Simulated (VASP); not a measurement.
# AlAs in VASP: single point with PBE+D3(BJ)

Aim: the single point of AlAs with PBE+D3(BJ).

Program: VASP 6.6.1. These are calculated values, not measurements. Logs are shortened: lines on timing, memory, paths and dates and some standing lists are left out, and cuts for length are marked.

### Step 1. The cell of the first run

The cell holds a slab with vacuum, 4 atoms: a = 4.038 Å, b = 4.038 Å, c = 18.417 Å, α = 90.00°, β = 90.00°, γ = 120.00°.

### Step 2. Single point, PBE+D3(BJ)

INCAR

```
ALGO = Normal
DIPOL = 0.5 0.5 0.372
EDIFF = 1E-6
ENCUT = 400
GGA = PE
GGA_COMPAT = False
IDIPOL = 3
ISIF = 2
ISMEAR = 0
IVDW = 12
LASPH = True
LCHARG = False
LDIPOL = True
LREAL = False
LWAVE = False
NBANDS = 16
NELM = 120
NELMDL = -8
PREC = Accurate
SIGMA = 0.05
```

KPOINTS

```
k-points
0
Gamma
  9 9 1
```

POSCAR

```
AlAs
1.0
    4.0381638309      0.0000000000      0.0000000000
   -2.0190819154      3.4971524622      0.0000000000
    0.0000000000      0.0000000000     18.4172773539
Al As
2 2
Direct
    0.3333333333      0.6666666667      0.2692384212
    0.6666666667      0.3333333333      0.4988401476
    0.6666666667      0.3333333333      0.2443357894
    0.3333333333      0.6666666667      0.4739375158
```

Potentials or basis: VASP PAW PBE potentials, release 64 (Al, As).

On the command line:

```console
cat potpaw_PBE.64/Al/POTCAR potpaw_PBE.64/As/POTCAR > POTCAR
mpirun -np 1 vasp_std > vasp.out
```

OUTCAR:

```text
EDIFF = 1E-6
   ENCUT = 400
   GGA = PE
   ISIF = 2
   ISMEAR = 0
   IVDW = 12
   LASPH = True
   LREAL = False
   NELM = 120
   NELMDL = -8
   PREC = Accurate
 IVDW          = 12

 ion  position               nearest neighbor table
   1  0.333  0.667  0.269-   3 2.38   3 2.38   3 2.38
   2  0.667  0.333  0.499-   4 2.38   4 2.38   4 2.38
   3  0.667  0.333  0.244-   1 2.38   1 2.38   1 2.38
   4  0.333  0.667  0.474-   2 2.38   2 2.38   2 2.38

  LATTYP: Found a hexagonal cell.
 ALAT       =     4.0381638309
 C/A-ratio  =     4.5608048918

  Lattice vectors:

 A1 = (   4.0381638309,   0.0000000000,   0.0000000000)
 A2 = (  -2.0190819154,   3.4971524622,   0.0000000000)
 A3 = (   0.0000000000,   0.0000000000,  18.4172773539)

Analysis of symmetry for initial positions (statically):
=====================================================================
 Subroutine PRICEL returns:
 Original cell was already a primitive cell.

 Routine SETGRP: Setting up the symmetry group for a
 hexagonal supercell.

 Subroutine GETGRP returns: Found  6 space group operations
 (whereof  6 operations were pure point group operations)
 out of a pool of 24 trial point group operations.

The static configuration has the point symmetry C_3v.

Analysis of symmetry for dynamics (positions and initial velocities):
=====================================================================
 Subroutine PRICEL returns:
 Original cell was already a primitive cell.

 Routine SETGRP: Setting up the symmetry group for a
 hexagonal supercell.

 Subroutine GETGRP returns: Found  6 space group operations
 (whereof  6 operations were pure point group operations)
 out of a pool of 24 trial point group operations.

The dynamic configuration has the point symmetry C_3v.

 Subroutine INISYM returns: Found  6 space group operations
 (whereof  6 operations are pure point group operations),
 and found     1 'primitive' translations

----------------------------------------------------------------------------------------

                                     Primitive cell

  volume of cell :     260.0902

  direct lattice vectors                    reciprocal lattice vectors
     4.038163831  0.000000000  0.000000000     0.247637303  0.142973464  0.000000000
    -2.019081915  3.497152462  0.000000000     0.000000000  0.285946927  0.000000000
     0.000000000  0.000000000 18.417277354     0.000000000  0.000000000  0.054296842

[... 81 lines left out ...]
   ISYM   =      2    0-nonsym 1-usesym 2-fastsym
   POTIM  = 0.5000    time-step for ionic-motion
   TEBEG  =    0.0;   TEEND  =   0.0 temperature during run
   PSTRESS=    0.0 pullay stress
   NELECT =      16.0000    total number of electrons
   NUPDOWN=      -1.0000    fix difference up-down
   EMIN   =  10.00;   EMAX   =-10.00  energy-range for DOS
   EFERMI =   0.00;   METHOD = LEGACY
   ISMEAR =     0;   SIGMA  =   0.05  broadening in eV -4-tet -1-fermi 0-gaus
   EFERMI_NEDOS =   21; number of points for ismear=-14 and -15
   IALGO  =     38    algorithm
   IMIX   =      4    mixing-type and parameters
     AMIX     =   0.40;   BMIX     =  1.00
     AMIX_MAG =   1.60;   BMIX_MAG =  1.00
  volume/ion in A,a.u.               =      65.02       438.79
  Fermi-wavevector in a.u.,A,eV,Ry     =   0.646259  1.221253  5.682489  0.417651
  Thomas-Fermi vector in A             =   1.714184
   LORBIT       =      0    0 simple, 1 ext, 2 COOP (PROOUT), +10 PAW based schemes
   GGA     = PE    functional components
   LHFCALC =     F    Hartree Fock is set to
   AEXX    =    0.0000 exact exchange contribution
   IVDW    =    12    specifies the selected vdW correction
   LEPSILON=     F    determine dielectric tensor
   LRPA    =     F    only Hartree local field effects (RPA)
 non-spin polarized calculation
 Gauss-broadening in eV      SIGMA  =   0.05
  energy-cutoff  :      400.00
  volume of cell :      260.09
 maximum number of plane-waves:      4789
 NGX is ok and might be reduce to    28
   NGX = 13   NGY = 13   NGZ = 61

 number of electron      15.9999999 magnetization

 dipolmoment           0.000000      0.000000     -0.149206 electrons x Angstroem

 Free energy of the ion-electron system (eV)
  ---------------------------------------------------
  ext. energy  EPLUGINS =         0.00000000
  ---------------------------------------------------
  free energy    TOTEN  =       -16.84203580 eV

  energy without entropy =      -16.84203580  energy(sigma->0) =      -16.84203580

 E-fermi :  -1.4197     XC(G=0):  -4.0862

 val. band max:       -1.6277316851   @ k =   0.3333   0.3333   0.0000
 cond. band min:      -0.7239506717   @ k =   0.0000   0.0000   0.0000
 fundamental gap:      0.9037810134
 Fermi energy:        -1.4197306743

 k-point     1 :       0.0000    0.0000    0.0000
  band No.  band energies     occupation
      1     -13.5030      2.00000
      2     -12.4061      2.00000
      3      -4.9370      2.00000
      4      -3.4020      2.00000
      5      -3.1499      2.00000
      6      -3.1499      2.00000
[... 205 lines left out ...]
      3      -7.5329      2.00000
      4      -6.4723      2.00000
      5      -5.8293      2.00000
      6      -4.7431      2.00000
[... 8 lines left out ...]
     15       4.8291      0.00000
     16       4.9044      0.00000

------------------------ aborting loop because EDIFF is reached ----------------------------------------

 vacuum level on the upper side and lower side of the slab       (xc-potential included)        -0.938         0.909

 Edisp (eV)   -0.70975

 E8    (eV) :    -0.3182

  FORCE on cell =-STRESS in cart. coord.  units (eV):
  Direction    XX          YY          ZZ          XY          YZ          ZX
  --------------------------------------------------------------------------------------
  -------------------------------------------------------------------------------------
  Total       0.17992     0.17992    -1.00684     0.00000     0.00000     0.00000
  in kB       1.10835     1.10835    -6.20224     0.00000     0.00000     0.00000
  external pressure =       -1.33 kB  Pullay stress =        0.00 kB

 VOLUME and BASIS-vectors are now :
 -----------------------------------------------------------------------------
  energy-cutoff  :      400.00
  volume of cell :      260.09
      direct lattice vectors                 reciprocal lattice vectors
     4.038163831  0.000000000  0.000000000     0.247637303  0.142973464  0.000000000
    -2.019081915  3.497152462  0.000000000     0.000000000  0.285946927  0.000000000
     0.000000000  0.000000000 18.417277354     0.000000000  0.000000000  0.054296842

 POSITION                                       TOTAL-FORCE (eV/Angst)
 -----------------------------------------------------------------------------------
     -0.00000      2.33143      4.95864        -0.000000     -0.000000      0.227998
      2.01908      1.16572      9.18728         0.000000     -0.000000     -0.112815
      2.01908      1.16572      4.50000         0.000000     -0.000000      0.019036
     -0.00000      2.33143      8.72864        -0.000000      0.000000     -0.134219
 -----------------------------------------------------------------------------------
    total drift:                               -0.000000     -0.000000      0.000003

  FREE ENERGIE OF THE ION-ELECTRON SYSTEM (eV)
  ---------------------------------------------------
  free  energy   TOTEN  =       -17.5517845631 eV

  energy  without entropy=      -17.5517845631  energy(sigma->0) =      -17.55178456

 vacuum level on the upper side and lower side of the slab         2.134         4.065
```

stdout:

```text
POSCAR found type information on POSCAR AlAs
 POSCAR found :  2 types and       4 ions
 scaLAPACK will be used
 LDA part: xc-table for (Slater+PW92), standard interpolation
 POSCAR, INCAR and KPOINTS ok, starting setup
 FFT: planning ... GRIDC
 FFT: planning ... GRID_SOFT
 FFT: planning ... GRID
 WAVECAR not read
 entering main loop
```

Run time: 64 s. Hardware: 1 thread of Intel Xeon 8481C, shared host; peak memory 0.3 GiB.

Results:

```yaml
Free_energy: -17.5518 eV
Largest_force: 0.228 eV/Å
Band_gap_on_the_k_mesh: 0.90 eV (least direct gap 1.24 eV)
Dispersion_energy_per_atom: -0.177 eV
```

Forces in eV/Å, atoms in the order of the input:
```
Al   0.000  0.000  0.228
Al   0.000  0.000 -0.113
As   0.000  0.000  0.019
As   0.000  0.000 -0.134
```
